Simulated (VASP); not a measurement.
# AlNi3 (P4/mmm) in VASP: a series of runs

Runs on AlNi3. Level: PBEsol. Tasks: single point.

All numbers are computed with VASP 6.6.1; they aren't measurements. Logs are shortened: lines on timing, memory, paths and dates and some standing lists are left out, and cuts for length are marked.

**1. The cell of the first run**

The structure is tetragonal, space group P4/mmm (No. 123). Conventional cell: a = 3.523 Å, b = 3.523 Å, c = 3.382 Å, α = 90.00°, β = 90.00°, γ = 90.00°. Within 3.2 Å of Ni (site symmetry 4/mmm) lie 8 Ni at 2.44 Å and 4 Al at 2.49 Å. Ni (site symmetry mmm) has 8 Ni at 2.44 to 2.49 Å and 4 Al at 2.44 Å within 3.2 Å. Al (site symmetry 4/mmm) has 12 Ni at 2.44 to 2.49 Å within 3.2 Å.

**2. Single point, PBEsol, collinear spin, ferromagnetic start**

Input file INCAR:

```
PREC = Accurate
ENCUT = 520
EDIFF = 1E-7
ISMEAR = -1
SIGMA = 0.05
LREAL = False
LASPH = True
NELM = 150
ALGO = Normal
ISIF = 2
LWAVE = False
LCHARG = False
ISPIN = 2
MAGMOM = 1 1 1 0
LORBIT = 11
LMAXMIX = 4
GGA = PS
NBANDS = 28
```

Input file KPOINTS:

```
regular mesh
0
Gamma
  8 8 8
```

Input file POSCAR:

```
AlNi3
1.0
    3.5230547267      0.0000000000      0.0000000000
    0.0000000000      3.5230547267      0.0000000000
    0.0000000000      0.0000000000      3.3821325376
Ni Al
3 1
Direct
    0.5000000000      0.5000000000      0.0000000000
    0.5000000000      0.0000000000      0.5000000000
    0.0000000000      0.5000000000      0.5000000000
    0.0000000000      0.0000000000      0.0000000000
```

Potentials or basis: VASP PAW PBE potentials, release 64 (Ni, Al).

On the command line:

```
cat potpaw_PBE.64/Ni/POTCAR potpaw_PBE.64/Al/POTCAR > POTCAR
mpirun -np 1 vasp_std > vasp.out
```

OUTCAR:

```text
PREC = Accurate
   ENCUT = 520
   EDIFF = 1E-7
   ISMEAR = -1
   LREAL = False
   LASPH = True
   NELM = 150
   ISIF = 2
   ISPIN = 2
   LORBIT = 11
   GGA = PS

 ion  position               nearest neighbor table
   1  0.500  0.500  0.000-   2 2.44   3 2.44   2 2.44   3 2.44   2 2.44   2 2.44   3 2.44   3 2.44
                             4 2.49   4 2.49   4 2.49   4 2.49
   2  0.500  0.000  0.500-   1 2.44   4 2.44   1 2.44   4 2.44   1 2.44   1 2.44   4 2.44   4 2.44
                             3 2.49   3 2.49   3 2.49   3 2.49
   3  0.000  0.500  0.500-   1 2.44   4 2.44   1 2.44   4 2.44   4 2.44   4 2.44   1 2.44   1 2.44
                             2 2.49   2 2.49   2 2.49   2 2.49
   4  0.000  0.000  0.000-   2 2.44   3 2.44   2 2.44   3 2.44   3 2.44   3 2.44   2 2.44   2 2.44
                             1 2.49   1 2.49   1 2.49   1 2.49

  LATTYP: Found a simple tetragonal cell.
 ALAT       =     3.5230547267
 C/A-ratio  =     0.9600000000

  Lattice vectors:

 A1 = (   3.5230547267,   0.0000000000,   0.0000000000)
 A2 = (   0.0000000000,   3.5230547267,   0.0000000000)
 A3 = (   0.0000000000,   0.0000000000,   3.3821325376)

Analysis of symmetry for initial positions (statically):
=====================================================================
 Subroutine PRICEL returns:
 Original cell was already a primitive cell.

 Routine SETGRP: Setting up the symmetry group for a
 simple tetragonal supercell.

 Subroutine GETGRP returns: Found 16 space group operations
 (whereof 16 operations were pure point group operations)
 out of a pool of 16 trial point group operations.

The static configuration has the point symmetry D_4h.

Analysis of symmetry for dynamics (positions and initial velocities):
=====================================================================
 Subroutine PRICEL returns:
 Original cell was already a primitive cell.

 Routine SETGRP: Setting up the symmetry group for a
 simple tetragonal supercell.

 Subroutine GETGRP returns: Found 16 space group operations
 (whereof 16 operations were pure point group operations)
 out of a pool of 16 trial point group operations.

The dynamic configuration has the point symmetry D_4h.

Analysis of structural, dynamic, and magnetic symmetry:
=====================================================================
 Subroutine PRICEL returns:
 Original cell was already a primitive cell.

 Routine SETGRP: Setting up the symmetry group for a
 simple tetragonal supercell.

 Subroutine GETGRP returns: Found 16 space group operations
 (whereof 16 operations were pure point group operations)
 out of a pool of 16 trial point group operations.

The overall configuration has the point symmetry D_4h.

 Subroutine INISYM returns: Found 16 space group operations
 (whereof 16 operations are pure point group operations),
 and found     1 'primitive' translations

----------------------------------------------------------------------------------------

                                     Primitive cell

  volume of cell :      41.9787

  direct lattice vectors                    reciprocal lattice vectors
     3.523054727  0.000000000  0.000000000     0.283844583  0.000000000  0.000000000
     0.000000000  3.523054727  0.000000000     0.000000000  0.283844583  0.000000000
     0.000000000  0.000000000  3.382132538     0.000000000  0.000000000  0.295671441

  length of vectors
     3.523054727  3.523054727  3.382132538     0.283844583  0.283844583  0.295671441

  position of ions in fractional coordinates (direct lattice)
     0.500000000  0.500000000  0.000000000
     0.500000000  0.000000000  0.500000000
     0.000000000  0.500000000  0.500000000
     0.000000000  0.000000000  0.000000000

  ion indices of the primitive-cell ions
   primitive index   ion index
                 1           1
                 2           2
                 3           3
                 4           4

----------------------------------------------------------------------------------------

 KPOINTS: regular mesh

Automatic generation of k-mesh.
 Grid dimensions read from file:
 generate k-points for:    8    8    8

 Generating k-lattice:

  Cartesian coordinates                     Fractional coordinates (reciprocal lattice)
     0.035480573  0.000000000  0.000000000     0.125000000  0.000000000  0.000000000
     0.000000000  0.035480573  0.000000000     0.000000000  0.125000000  0.000000000
     0.000000000  0.000000000  0.036958930     0.000000000  0.000000000  0.125000000

  Length of vectors
     0.035480573  0.035480573  0.036958930

  Shift w.r.t. Gamma in fractional coordinates (k-lattice)
     0.000000000  0.000000000  0.000000000

 Subroutine IBZKPT returns following result:
 ===========================================

 Found     75 irreducible k-points:

 Following reciprocal coordinates:
            Coordinates               Weight
  0.000000  0.000000  0.000000      1.000000
  0.125000  0.000000  0.000000      4.000000
  0.250000  0.000000  0.000000      4.000000
  0.375000  0.000000  0.000000      4.000000
  0.500000  0.000000  0.000000      2.000000
  0.125000  0.125000  0.000000      4.000000
[... 16 lines left out ...]
  0.375000  0.125000  0.125000     16.000000
  0.500000  0.125000  0.125000      8.000000
 [... further k-points ...]
   k-points           NKPTS =     75   k-points in BZ     NKDIM =     75   number of bands    NBANDS=     28
   number of dos      NEDOS =    301   number of ions     NIONS =      4
   total plane-waves  NPLWV =  21952
   dimension x,y,z NGX =    28 NGY =   28 NGZ =   28
   dimension x,y,z NGXF=    56 NGYF=   56 NGZF=   56
   ions per type =               3   1
   NGX,Y,Z   is equivalent  to a cutoff of  13.21, 13.21, 13.76 a.u.
   NGXF,Y,Z  is equivalent  to a cutoff of  26.43, 26.43, 27.53 a.u.
 SYSTEM =  unknown system
   PREC   = accura    normal or accurate (medium, high low for compatibility)
   ISTART =      0    job   : 0-new  1-cont  2-samecut
   ICHARG =      2    charge: 1-file 2-atom 10-const
   ISPIN  =      2    spin polarized calculation?
   LNONCOLLINEAR =      F non collinear calculations
   LSORBIT =      F    spin-orbit coupling
   LASPH  =      T    aspherical Exc in radial PAW
   ENCUT  =  520.0 eV  38.22 Ry    6.18 a.u.   6.55  6.55  6.29*2*pi/ulx,y,z
   NELM   =    150;   NELMIN=  2; NELMDL= -5     # of ELM steps
   EDIFF  = 0.1E-06   stopping-criterion for ELM
   LREAL  =      F    real-space projection
   EDIFFG = 0.1E-05   stopping-criterion for IOM
   NSW    =      0    number of steps for IOM
   IBRION =     -1    ionic relax: 0-MD 1-quasi-New 2-CG
   NFREE  =      0    steps in history (QN), initial steepest desc. (CG)
   ISIF   =      2    stress and relaxation
   ISYM   =      2    0-nonsym 1-usesym 2-fastsym
   POTIM  = 0.5000    time-step for ionic-motion
   TEBEG  =    0.0;   TEEND  =   0.0 temperature during run
   PSTRESS=    0.0 pullay stress
   NELECT =      33.0000    total number of electrons
   NUPDOWN=      -1.0000    fix difference up-down
   EMIN   =  10.00;   EMAX   =-10.00  energy-range for DOS
   EFERMI =   0.00;   METHOD = LEGACY
   ISMEAR =    -1;   SIGMA  =   0.05  broadening in eV -4-tet -1-fermi 0-gaus
   EFERMI_NEDOS =   21; number of points for ismear=-14 and -15
   IALGO  =     38    algorithm
   IMIX   =      4    mixing-type and parameters
     AMIX     =   0.40;   BMIX     =  1.00
     AMIX_MAG =   1.60;   BMIX_MAG =  1.00
  volume/ion in A,a.u.               =      10.49        70.82
  Fermi-wavevector in a.u.,A,eV,Ry     =   1.510902  2.855191 31.059725  2.282825
  Thomas-Fermi vector in A             =   2.621030
   LORBIT       =     11    0 simple, 1 ext, 2 COOP (PROOUT), +10 PAW based schemes
   GGA     = PS    functional components
   LHFCALC =     F    Hartree Fock is set to
   AEXX    =    0.0000 exact exchange contribution
   IVDW    =     0    specifies the selected vdW correction
   LEPSILON=     F    determine dielectric tensor
   LRPA    =     F    only Hartree local field effects (RPA)
 spin polarized calculation
  energy-cutoff  :      520.00
  volume of cell :       41.98
 maximum number of plane-waves:      1164
 NGX is ok and might be reduce to    28

 number of electron      33.0000008 magnetization       0.5636956

 Free energy of the ion-electron system (eV)
  ---------------------------------------------------
  ext. energy  EPLUGINS =         0.00000000
  ---------------------------------------------------
  free energy    TOTEN  =       -24.24852789 eV

  energy without entropy =      -24.21571147  energy(sigma->0) =      -24.23211968

 E-fermi :  10.3336     XC(G=0): -13.2283

 val. band max:       10.3291964767   @ k =   0.1250   0.0000   0.0000
 cond. band min:      10.3394829161   @ k =   0.0000   0.0000   0.0000
 fundamental gap:      0.0102864394
 Fermi energy:        10.3336432357

 spin component 1

 k-point     1 :       0.0000    0.0000    0.0000
  band No.  band energies     occupation
      1      -0.1223      1.00000
      2       5.6152      1.00000
      3       6.3083      1.00000
      4       6.3754      1.00000
      5       6.7211      1.00000
      6       6.7659      1.00000
[... 733 lines left out ...]
     27      24.8116      0.00000
     28      26.6164      0.00000

 [... further k-points ...]

 spin component 2

 k-point     1 :       0.0000    0.0000    0.0000
  band No.  band energies     occupation
      1      -0.1340      1.00000
      2       5.6921      1.00000
      3       6.4310      1.00000
      4       6.4927      1.00000
      5       6.9259      1.00000
      6       6.9788      1.00000
[... 733 lines left out ...]
     27      24.8556      0.00000
     28      26.6124      0.00000

 [... further k-points ...]

------------------------ aborting loop because EDIFF is reached ----------------------------------------

  FORCE on cell =-STRESS in cart. coord.  units (eV):
  Direction    XX          YY          ZZ          XY          YZ          ZX
  --------------------------------------------------------------------------------------
  -------------------------------------------------------------------------------------
  Total        1.8930589      1.8930589      2.8293541      0.0000000      0.0000000     -0.0000000
  in kB       72.2512409     72.2512409    107.9862545      0.0000000      0.0000000     -0.0000000
  external PRESSURE =      84.1629121 kB  Pullay stress =       0.0000000 kB

 VOLUME and BASIS-vectors are now :
 -----------------------------------------------------------------------------
  energy-cutoff  :      520.00
  volume of cell :       41.98
      direct lattice vectors                 reciprocal lattice vectors
     3.523054727  0.000000000  0.000000000     0.283844583  0.000000000  0.000000000
     0.000000000  3.523054727  0.000000000     0.000000000  0.283844583  0.000000000
     0.000000000  0.000000000  3.382132538     0.000000000  0.000000000  0.295671441

 POSITION                                       TOTAL-FORCE (eV/Angst)
 -----------------------------------------------------------------------------------
      1.76153      1.76153      0.00000         0.000000      0.000000      0.000000
      1.76153      0.00000      1.69107         0.000000      0.000000      0.000000
      0.00000      1.76153      1.69107         0.000000      0.000000      0.000000
      0.00000      0.00000      0.00000         0.000000      0.000000      0.000000
 -----------------------------------------------------------------------------------
    total drift:                                0.000000      0.000000      0.000000

  FREE ENERGIE OF THE ION-ELECTRON SYSTEM (eV)
  ---------------------------------------------------
  free  energy   TOTEN  =       -24.2485278860 eV

  energy  without entropy=      -24.2157114687  energy(sigma->0) =      -24.23211968

 total charge

# of ion       s       p       d       tot
------------------------------------------
    1        0.529   0.589   8.411   9.529
    2        0.529   0.589   8.423   9.542
    3        0.529   0.589   8.423   9.542
    4        0.415   0.423   0.000   0.838
--------------------------------------------------
tot          2.003   2.190  25.258  29.451

 magnetization (x)

# of ion       s       p       d       tot
------------------------------------------
    1       -0.002  -0.005   0.209   0.202
    2       -0.002  -0.006   0.201   0.193
    3       -0.002  -0.006   0.201   0.193
    4       -0.000  -0.006   0.000  -0.006
--------------------------------------------------
tot         -0.006  -0.022   0.611   0.583
```

Run time: 90 s. Hardware: 1 thread of Intel Xeon 6975P-C (Granite Rapids), shared host; peak memory 0.26 GiB.

Results:

* Free energy: -24.2485 eV
* Pressure: 8.4 GPa
* Net moment: 0.56 μB per cell
* Site moments: Ni +0.20, +0.19 (each value once); Al -0.01 μB
* Valence electrons inside the program's atomic spheres: Ni 9.53, 9.54 (each value once); Al 0.84

Caveat: the cell stands under pressure; the PAW data sets were made with another functional, which shifts forces and pressure a little.

**3. Single point, PBEsol, collinear spin, ferromagnetic start**

This run uses another cell than the first one, of 10.71 Å³/atom.

Input file INCAR:

```
ALGO = Normal
EDIFF = 1E-7
ENCUT = 520
GGA = PS
ISIF = 2
ISMEAR = -1
ISPIN = 2
LASPH = True
LCHARG = True
LELF = True
LMAXMIX = 4
LORBIT = 11
LREAL = False
LVHAR = True
LWAVE = False
MAGMOM = 1 1 1 0
NBANDS = 28
NELM = 150
PREC = Accurate
SIGMA = 0.05
```

Input file KPOINTS:

```
k-points
0
Gamma
  8 8 8
```

Changes to POSCAR since step 2:

```diff
@@ -4,3 +4,3 @@
     0.0000000000      3.5230547267      0.0000000000
-    0.0000000000      0.0000000000      3.3821325376
+    0.0000000000      0.0000000000      3.4525936322
 Ni Al
```

Potentials or basis: VASP PAW PBE potentials, release 64 (Ni, Al).

On the command line:

```
cat potpaw_PBE.64/Ni/POTCAR potpaw_PBE.64/Al/POTCAR > POTCAR
mpirun -np 1 vasp_std > vasp.out
```

Wall time 92 s (1 thread of Intel Xeon 6975P-C (Granite Rapids), shared host); peak memory 0.26 GiB.

It converged, with:

| Item | Value |
| --- | --- |
| Free energy | -24.2914 eV |
| Pressure | 3.7 GPa |
| Net moment | 0.60 μB per cell |
| Site moments | Ni +0.21; Al -0.01 μB |
| Valence electrons inside the program's atomic spheres | Ni 9.49, 9.50 (each value once); Al 0.82 |

Stress tensor (GPa, compression positive):
```
3.04 0.00 0.00
0.00 3.04 0.00
0.00 0.00 4.96
```

Levels at points of the mesh, in eV from the Fermi level:
Spin up:
| k point | band 14 | band 15 | band 16 | band 17 | band 18 | band 19 | band 20 | band 21 |
| --- | --- | --- | --- | --- | --- | --- | --- | --- |
| (0.00, 0.00, 0.00) | -0.06 | 0.02 | 0.02 | 0.73 | 0.73 | 1.18 | 6.72 | 6.93 |
| (0.50, 0.00, 0.00) | -1.21 | -1.07 | -0.46 | 0.02 | 5.59 | 5.60 | 5.96 | 5.97 |
| (0.50, 0.50, 0.00) | -1.26 | -1.02 | -1.01 | -0.59 | 0.90 | 0.90 | 8.59 | 8.59 |
| (0.00, 0.00, 0.50) | -1.14 | -1.05 | -0.53 | -0.06 | 5.66 | 5.66 | 5.82 | 5.82 |
| (0.50, 0.00, 0.50) | -1.21 | -0.97 | -0.96 | -0.57 | 0.98 | 0.99 | 8.25 | 8.38 |
| (0.50, 0.50, 0.50) | -1.14 | -1.04 | -0.28 | -0.21 | -0.21 | -0.17 | 3.77 | 4.25 |
Spin down:
| k point | band 14 | band 15 | band 16 | band 17 | band 18 | band 19 |
| --- | --- | --- | --- | --- | --- | --- |
| (0.00, 0.00, 0.00) | 0.28 | 0.36 | 0.36 | 0.71 | 0.71 | 1.17 |
| (0.50, 0.00, 0.00) | -0.96 | -0.87 | -0.29 | 0.36 | 5.64 | 5.65 |
| (0.50, 0.50, 0.00) | -1.15 | -0.85 | -0.69 | -0.47 | 1.14 | 1.14 |
| (0.00, 0.00, 0.50) | -1.00 | -0.86 | -0.36 | 0.28 | 5.71 | 5.71 |
| (0.50, 0.00, 0.50) | -1.10 | -0.80 | -0.65 | -0.46 | 1.21 | 1.22 |
| (0.50, 0.50, 0.50) | -0.99 | -0.88 | -0.28 | 0.08 | 0.08 | 0.13 |

Caveat: the cell stands under pressure; the PAW data sets were made with another functional, which shifts forces and pressure a little.

**4. Single point, PBEsol, collinear spin, ferromagnetic start**

This run uses another cell than the first one, of 11.15 Å³/atom.

Input file INCAR:

```
ALGO = Fast
EDIFF = 1E-6
ENCUT = 520
GGA = PS
ISIF = 2
ISMEAR = -1
ISPIN = 2
LASPH = T
LCHARG = F
LMAXMIX = 4
LORBIT = 11
LREAL = F
LWAVE = F
MAGMOM = 1 1 1 0
NBANDS = 28
NELM = 150
PREC = Accurate
SIGMA = 0.05
```

KPOINTS is that of step 3.

Changes to POSCAR since step 3:

```diff
@@ -4,3 +4,3 @@
     0.0000000000      3.5230547267      0.0000000000
-    0.0000000000      0.0000000000      3.4525936322
+    0.0000000000      0.0000000000      3.5935158212
 Ni Al
```

On the command line:

```
cat potpaw_PBE.64/Ni/POTCAR potpaw_PBE.64/Al/POTCAR > POTCAR
mpirun -np 1 vasp_std > vasp.out
```

Run time: 84 s. Hardware: 1 thread of Intel Xeon 6975P-C (Granite Rapids), shared host; peak memory 0.26 GiB.

Results (log left out):

```
Free energy                                           : -24.2866 eV
Pressure                                              : -4.2 GPa
Net moment                                            : 0.64 μB per cell
Site moments                                          : Ni +0.22, +0.23 (each value once); Al -0.01 μB
Valence electrons inside the program's atomic spheres : Ni 9.42; Al 0.80
```

Stress tensor (GPa, compression positive):
```
-3.56  0.00  0.00
 0.00 -3.56  0.00
 0.00  0.00 -5.38
```

Levels at points of the mesh, in eV from the Fermi level:
Spin up:
| k point | band 14 | band 15 | band 16 | band 17 | band 18 | band 19 | band 20 | band 21 |
| --- | --- | --- | --- | --- | --- | --- | --- | --- |
| (0.00, 0.00, 0.00) | -0.06 | -0.06 | 0.01 | 0.59 | 1.01 | 1.01 | 6.44 | 6.75 |
| (0.50, 0.00, 0.00) | -1.12 | -1.02 | -0.50 | -0.06 | 5.39 | 5.42 | 5.75 | 5.76 |
| (0.50, 0.50, 0.00) | -1.16 | -0.93 | -0.91 | -0.55 | 0.93 | 0.93 | 8.04 | 8.04 |
| (0.00, 0.00, 0.50) | -1.16 | -1.04 | -0.43 | 0.02 | 5.55 | 5.55 | 5.68 | 5.68 |
| (0.50, 0.00, 0.50) | -1.19 | -0.97 | -0.96 | -0.57 | 0.85 | 0.86 | 8.24 | 8.33 |
| (0.50, 0.50, 0.50) | -1.10 | -1.00 | -0.24 | -0.21 | -0.20 | -0.20 | 3.49 | 4.00 |
Spin down:
| k point | band 14 | band 15 | band 16 | band 17 | band 18 | band 19 |
| --- | --- | --- | --- | --- | --- | --- |
| (0.00, 0.00, 0.00) | 0.30 | 0.30 | 0.38 | 0.57 | 0.99 | 0.99 |
| (0.50, 0.00, 0.00) | -0.94 | -0.81 | -0.32 | 0.30 | 5.44 | 5.48 |
| (0.50, 0.50, 0.00) | -1.05 | -0.74 | -0.58 | -0.42 | 1.18 | 1.18 |
| (0.00, 0.00, 0.50) | -0.90 | -0.82 | -0.25 | 0.38 | 5.60 | 5.60 |
| (0.50, 0.00, 0.50) | -1.06 | -0.79 | -0.63 | -0.44 | 1.10 | 1.11 |
| (0.50, 0.50, 0.50) | -0.93 | -0.83 | -0.22 | 0.07 | 0.11 | 0.11 |

Caveat: the cell stands under tension; the PAW data sets were made with another functional, which shifts forces and pressure a little.

**5. Overview**

| cell | gap on the mesh (eV) | pressure (GPa) | moment (μB) |
| --- | --- | --- | --- |
| a = 3.523, b = 3.523, c = 3.382 Å, 4 atoms | none | 8.4 | 0.56 |
| a = 3.523, b = 3.523, c = 3.453 Å, 4 atoms | none | 3.7 | 0.60 |
| a = 3.523, b = 3.523, c = 3.594 Å, 4 atoms | none | -4.2 | 0.64 |

Alike in all rows: task single point; level PBEsol; potentials or basis VASP PAW PBE potentials, release 64 (Ni, Al); spin collinear, ferromagnetic start; k mesh 8 × 8 × 8; cutoff (eV) 520; smearing fermi-dirac 0.05 eV.

Caveats: the PAW data sets were made with another functional, which shifts forces and pressure a little; the cell stands under pressure (at least some runs); the cell stands under tension (at least some runs).

Absolute energies hang on the potentials; compare differences alone.
